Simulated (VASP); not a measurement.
# Al3GaN4 (P-42m) in VASP: single point with PBEsol

Aim: the single point of Al3GaN4 with PBEsol.

All numbers are computed with VASP 6.6.1; they aren't measurements. Logs are shortened: lines on timing, memory, paths and dates and some standing lists are left out, and cuts for length are marked.

## 1. The cell of the first run

The structure is tetragonal, space group P-42m (No. 111). Conventional cell: a = 4.054 Å, b = 4.054 Å, c = 4.760 Å, α = 90.00°, β = 90.00°, γ = 90.00°. Al (site symmetry -42m) has 4 N at 1.86 Å within 2.5 Å. Within 2.5 Å of Al (site symmetry 222) lie 4 N at 1.85 Å. Ga (site symmetry -42m) has 4 N at 1.90 Å within 2.5 Å. N (site symmetry m) has 3 Al at 1.85 to 1.86 Å and 1 Ga at 1.90 Å within 2.5 Å.

## 2. Single point, PBEsol

The input, INCAR:

```
SYSTEM = Al3GaN4
  PREC = Accurate
  ENCUT = 600
  EDIFF = 1E-6
  ISMEAR = 0
  SIGMA = 0.05
  LREAL = .False.
  LASPH = .True.
  NELM = 120
  ALGO = Normal
  ISIF = 2
  LWAVE = .False.
  LCHARG = .False.
  GGA = PS
  NBANDS = 31
  GGA_COMPAT = .False.
```

The input, KPOINTS:

```
Automatic mesh
0
Gamma
  6 6 6
  0.5 0.5 0.5
```

The input, POSCAR:

```
Al3GaN4
1.0
    4.0544352532      0.0000000000      0.0000000000
    0.0000000000      4.0544352532      0.0000000000
    0.0000000000      0.0000000000      4.7595544276
Al Ga N
3 1 4
Direct
    0.5000000000      0.5000000000      0.0000000000
    0.5000000000      0.0000000000      0.5000000000
    0.0000000000      0.5000000000      0.5000000000
    0.0000000000      0.0000000000      0.0000000000
    0.7447077174      0.7447077174      0.2552922826
    0.7447077174      0.2552922826      0.7447077174
    0.2552922826      0.7447077174      0.7447077174
    0.2552922826      0.2552922826      0.2552922826
```

Potentials or basis: VASP PAW PBE potentials, release 64 (Al, Ga_d, N).

Run with:

```sh
> cat potpaw_PBE.64/Al/POTCAR potpaw_PBE.64/Ga_d/POTCAR potpaw_PBE.64/N/POTCAR > POTCAR
> mpirun -np 1 vasp_std > vasp.out
```

OUTCAR:

```text
SYSTEM = Al3GaN4
   PREC = Accurate
   ENCUT = 600
   EDIFF = 1E-6
   ISMEAR = 0
   LREAL = .False.
   LASPH = .True.
   NELM = 120
   ISIF = 2
   GGA = PS

 ion  position               nearest neighbor table
   1  0.500  0.500  0.000-   5 1.86   6 1.86   7 1.86   8 1.86   4 2.87   4 2.87   4 2.87   4 2.87
                             3 3.13   2 3.13   3 3.13   2 3.13   3 3.13   2 3.13   3 3.13   2 3.13
   2  0.500  0.000  0.500-   5 1.85   6 1.85   7 1.85   8 1.85   3 2.87   3 2.87   3 2.87   3 2.87
                             4 3.13   1 3.13   1 3.13   1 3.13   4 3.13   4 3.13   4 3.13   1 3.13
   3  0.000  0.500  0.500-   5 1.85   6 1.85   7 1.85   8 1.85   2 2.87   2 2.87   2 2.87   2 2.87
                             4 3.13   1 3.13   4 3.13   4 3.13   1 3.13   4 3.13   1 3.13   1 3.13
   4  0.000  0.000  0.000-   5 1.90   6 1.90   7 1.90   8 1.90   1 2.87   1 2.87   1 2.87   1 2.87
                             3 3.13   2 3.13   3 3.13   3 3.13   3 3.13   2 3.13   2 3.13   2 3.13
   5  0.745  0.745  0.255-   2 1.85   3 1.85   1 1.86   4 1.90
   6  0.745  0.255  0.745-   2 1.85   3 1.85   1 1.86   4 1.90
   7  0.255  0.745  0.745-   2 1.85   3 1.85   1 1.86   4 1.90
   8  0.255  0.255  0.255-   2 1.85   3 1.85   1 1.86   4 1.90

  LATTYP: Found a simple tetragonal cell.
 ALAT       =     4.0544352532
 C/A-ratio  =     1.1739130435

  Lattice vectors:

 A1 = (   4.0544352532,   0.0000000000,   0.0000000000)
 A2 = (   0.0000000000,   4.0544352532,   0.0000000000)
 A3 = (   0.0000000000,   0.0000000000,   4.7595544276)

Analysis of symmetry for initial positions (statically):
=====================================================================
 Subroutine PRICEL returns:
 Original cell was already a primitive cell.

 Routine SETGRP: Setting up the symmetry group for a
 simple tetragonal supercell.

 Subroutine GETGRP returns: Found  8 space group operations
 (whereof  8 operations were pure point group operations)
 out of a pool of 16 trial point group operations.

The static configuration has the point symmetry D_2d.

Analysis of symmetry for dynamics (positions and initial velocities):
=====================================================================
 Subroutine PRICEL returns:
 Original cell was already a primitive cell.

 Routine SETGRP: Setting up the symmetry group for a
 simple tetragonal supercell.

 Subroutine GETGRP returns: Found  8 space group operations
 (whereof  8 operations were pure point group operations)
 out of a pool of 16 trial point group operations.

The dynamic configuration has the point symmetry D_2d.

 Subroutine INISYM returns: Found  8 space group operations
 (whereof  8 operations are pure point group operations),
 and found     1 'primitive' translations

----------------------------------------------------------------------------------------

                                     Primitive cell

  volume of cell :      78.2397

  direct lattice vectors                    reciprocal lattice vectors
     4.054435253  0.000000000  0.000000000     0.246643475  0.000000000  0.000000000
     0.000000000  4.054435253  0.000000000     0.000000000  0.246643475  0.000000000
     0.000000000  0.000000000  4.759554428     0.000000000  0.000000000  0.210103701

  length of vectors
     4.054435253  4.054435253  4.759554428     0.246643475  0.246643475  0.210103701

  position of ions in fractional coordinates (direct lattice)
     0.500000000  0.500000000  0.000000000
     0.500000000  0.000000000  0.500000000
     0.000000000  0.500000000  0.500000000
     0.000000000  0.000000000  0.000000000
     0.744707717  0.744707717  0.255292283
     0.744707717  0.255292283  0.744707717
     0.255292283  0.744707717  0.744707717
     0.255292283  0.255292283  0.255292283

  ion indices of the primitive-cell ions
   primitive index   ion index
                 1           1
                 2           2
                 3           3
                 4           4
                 5           5
                 6           6
                 7           7
                 8           8

----------------------------------------------------------------------------------------

 KPOINTS: Automatic mesh

Automatic generation of k-mesh.
 Grid dimensions read from file:
 generate k-points for:    6    6    6

 Generating k-lattice:

  Cartesian coordinates                     Fractional coordinates (reciprocal lattice)
     0.041107246  0.000000000  0.000000000     0.166666667  0.000000000  0.000000000
     0.000000000  0.041107246  0.000000000     0.000000000  0.166666667  0.000000000
     0.000000000  0.000000000  0.035017283     0.000000000  0.000000000  0.166666667

  Length of vectors
     0.041107246  0.041107246  0.035017283

  Shift w.r.t. Gamma in fractional coordinates (k-lattice)
     0.500000000  0.500000000  0.500000000

 Subroutine IBZKPT returns following result:
 ===========================================

 Found     18 irreducible k-points:

 Following reciprocal coordinates:
            Coordinates               Weight
  0.083333  0.083333  0.083333      8.000000
  0.250000  0.083333  0.083333     16.000000
  0.416667  0.083333  0.083333     16.000000
  0.250000  0.250000  0.083333      8.000000
  0.416667  0.250000  0.083333     16.000000
  0.416667  0.416667  0.083333      8.000000
[... 10 lines left out ...]
  0.416667  0.250000  0.416667     16.000000
  0.416667  0.416667  0.416667      8.000000
   k-points           NKPTS =     18   k-points in BZ     NKDIM =     18   number of bands    NBANDS=     31
   number of dos      NEDOS =    301   number of ions     NIONS =      8
   total plane-waves  NPLWV =  40960
   dimension x,y,z NGX =    32 NGY =   32 NGZ =   40
   dimension x,y,z NGXF=    64 NGYF=   64 NGZF=   80
   ions per type =               3   1   4
   NGX,Y,Z   is equivalent  to a cutoff of  13.12, 13.12, 13.97 a.u.
   NGXF,Y,Z  is equivalent  to a cutoff of  26.24, 26.24, 27.94 a.u.
 SYSTEM =  Al3GaN4
   PREC   = accura    normal or accurate (medium, high low for compatibility)
   ISTART =      0    job   : 0-new  1-cont  2-samecut
   ICHARG =      2    charge: 1-file 2-atom 10-const
   ISPIN  =      1    spin polarized calculation?
   LNONCOLLINEAR =      F non collinear calculations
   LSORBIT =      F    spin-orbit coupling
   LASPH  =      T    aspherical Exc in radial PAW
   ENCUT  =  600.0 eV  44.10 Ry    6.64 a.u.   8.10  8.10  9.51*2*pi/ulx,y,z
   NELM   =    120;   NELMIN=  2; NELMDL= -5     # of ELM steps
   EDIFF  = 0.1E-05   stopping-criterion for ELM
   LREAL  =      F    real-space projection
   EDIFFG = 0.1E-04   stopping-criterion for IOM
   NSW    =      0    number of steps for IOM
   IBRION =     -1    ionic relax: 0-MD 1-quasi-New 2-CG
   NFREE  =      0    steps in history (QN), initial steepest desc. (CG)
   ISIF   =      2    stress and relaxation
   ISYM   =      2    0-nonsym 1-usesym 2-fastsym
   POTIM  = 0.5000    time-step for ionic-motion
   TEBEG  =    0.0;   TEEND  =   0.0 temperature during run
   PSTRESS=    0.0 pullay stress
   NELECT =      42.0000    total number of electrons
   NUPDOWN=      -1.0000    fix difference up-down
   EMIN   =  10.00;   EMAX   =-10.00  energy-range for DOS
   EFERMI =   0.00;   METHOD = LEGACY
   ISMEAR =     0;   SIGMA  =   0.05  broadening in eV -4-tet -1-fermi 0-gaus
   EFERMI_NEDOS =   21; number of points for ismear=-14 and -15
   IALGO  =     38    algorithm
   IMIX   =      4    mixing-type and parameters
     AMIX     =   0.40;   BMIX     =  1.00
     AMIX_MAG =   1.60;   BMIX_MAG =  1.00
  volume/ion in A,a.u.               =       9.78        66.00
  Fermi-wavevector in a.u.,A,eV,Ry     =   1.330502  2.514285 24.085523  1.770236
  Thomas-Fermi vector in A             =   2.459584
   LORBIT       =      0    0 simple, 1 ext, 2 COOP (PROOUT), +10 PAW based schemes
   GGA     = PS    functional components
   LHFCALC =     F    Hartree Fock is set to
   AEXX    =    0.0000 exact exchange contribution
   IVDW    =     0    specifies the selected vdW correction
   LEPSILON=     F    determine dielectric tensor
   LRPA    =     F    only Hartree local field effects (RPA)
 non-spin polarized calculation
 Gauss-broadening in eV      SIGMA  =   0.05
  energy-cutoff  :      600.00
  volume of cell :       78.24
 maximum number of plane-waves:      2641
   NGX = 17   NGY = 17   NGZ = 19

 number of electron      42.0000010 magnetization

 Free energy of the ion-electron system (eV)
  ---------------------------------------------------
  ext. energy  EPLUGINS =         0.00000000
  ---------------------------------------------------
  free energy    TOTEN  =       -58.79114618 eV

  energy without entropy =      -58.79114618  energy(sigma->0) =      -58.79114618

 E-fermi :   7.2721     XC(G=0): -11.7721

 val. band max:        7.0452455871   @ k =   0.2500   0.2500   0.0833
 cond. band min:      10.1714839997   @ k =   0.0833   0.0833   0.0833
 fundamental gap:      3.1262384126
 Fermi energy:         7.2720531726

 k-point     1 :       0.0833    0.0833    0.0833
  band No.  band energies     occupation
      1      -9.0713      2.00000
      2      -7.2113      2.00000
      3      -6.9742      2.00000
      4      -6.9545      2.00000
      5      -6.1171      2.00000
      6      -6.0504      2.00000
[... 23 lines left out ...]
     30      18.7165      0.00000
     31      19.3119      0.00000

 k-point     2 :       0.2500    0.0833    0.0833
  band No.  band energies     occupation
      1      -8.7611      2.00000
      2      -7.1933      2.00000
      3      -7.1268      2.00000
      4      -6.9912      2.00000
      5      -6.1042      2.00000
      6      -6.0370      2.00000
[... 23 lines left out ...]
     30      18.4420      0.00000
     31      18.9284      0.00000

 k-point     3 :       0.4167    0.0833    0.0833
  band No.  band energies     occupation
      1      -8.2075      2.00000
      2      -7.5518      2.00000
      3      -7.1660      2.00000
      4      -7.0322      2.00000
      5      -6.0893      2.00000
      6      -6.0047      2.00000
[... 499 lines left out ...]
     30      18.3807      0.00000
     31      18.9419      0.00000

 k-point    18 :       0.4167    0.4167    0.4167
  band No.  band energies     occupation
      1      -7.5319      2.00000
      2      -7.4178      2.00000
      3      -7.4010      2.00000
      4      -6.9696      2.00000
      5      -6.0588      2.00000
      6      -5.9711      2.00000
[... 23 lines left out ...]
     30      18.1063      0.00000
     31      18.2949      0.00000

------------------------ aborting loop because EDIFF is reached ----------------------------------------

  FORCE on cell =-STRESS in cart. coord.  units (eV):
  Direction    XX          YY          ZZ          XY          YZ          ZX
  --------------------------------------------------------------------------------------
  -------------------------------------------------------------------------------------
  Total       14.4155253     14.4155253     -1.1733708      0.0000000     -0.0000000      0.0000000
  in kB      295.1984128    295.1984128    -24.0280656      0.0000000     -0.0000000      0.0000000
  external PRESSURE =     188.7895866 kB  Pullay stress =       0.0000000 kB

 VOLUME and BASIS-vectors are now :
 -----------------------------------------------------------------------------
  energy-cutoff  :      600.00
  volume of cell :       78.24
      direct lattice vectors                 reciprocal lattice vectors
     4.054435253  0.000000000  0.000000000     0.246643475  0.000000000  0.000000000
     0.000000000  4.054435253  0.000000000     0.000000000  0.246643475  0.000000000
     0.000000000  0.000000000  4.759554428     0.000000000  0.000000000  0.210103701

 POSITION                                       TOTAL-FORCE (eV/Angst)
 -----------------------------------------------------------------------------------
      2.02722      2.02722      0.00000        -0.000000     -0.000000      0.000000
      2.02722      0.00000      2.37978        -0.000000     -0.000000     -0.000000
      0.00000      2.02722      2.37978        -0.000000     -0.000000      0.000000
      0.00000      0.00000      0.00000        -0.000000     -0.000000      0.000000
      3.01937      3.01937      1.21508        -0.063897     -0.063897     -0.149026
      3.01937      1.03507      3.54448        -0.063897      0.063897      0.149026
      1.03507      3.01937      3.54448         0.063897     -0.063897      0.149026
      1.03507      1.03507      1.21508         0.063897      0.063897     -0.149026
 -----------------------------------------------------------------------------------
    total drift:                                0.000000      0.000000      0.000000

  FREE ENERGIE OF THE ION-ELECTRON SYSTEM (eV)
  ---------------------------------------------------
  free  energy   TOTEN  =       -58.7911461840 eV

  energy  without entropy=      -58.7911461840  energy(sigma->0) =      -58.79114618
```

Wall time 63 s (1 thread of Intel Xeon 8481C, shared host); peak memory 0.22 GiB.

Results:

```yaml
Free_energy: -58.7911 eV
Pressure: 18.9 GPa
Largest_force: 0.174 eV/Å
Band_gap_on_the_k_mesh: 3.13 eV (least direct gap 3.23 eV)
```

Forces in eV/Å, atoms in the order of the input:
```
Al   0.000  0.000  0.000
Al   0.000  0.000  0.000
Al   0.000  0.000  0.000
Ga   0.000  0.000  0.000
N   -0.064 -0.064 -0.149
N   -0.064  0.064  0.149
N    0.064 -0.064  0.149
N    0.064  0.064 -0.149
```

Caveat: the stress differs along the axes, from -2 to 30 GPa; the PAW data sets were made with another functional, which shifts forces and pressure a little; a shifted mesh leaves out Γ, where band edges can lie.
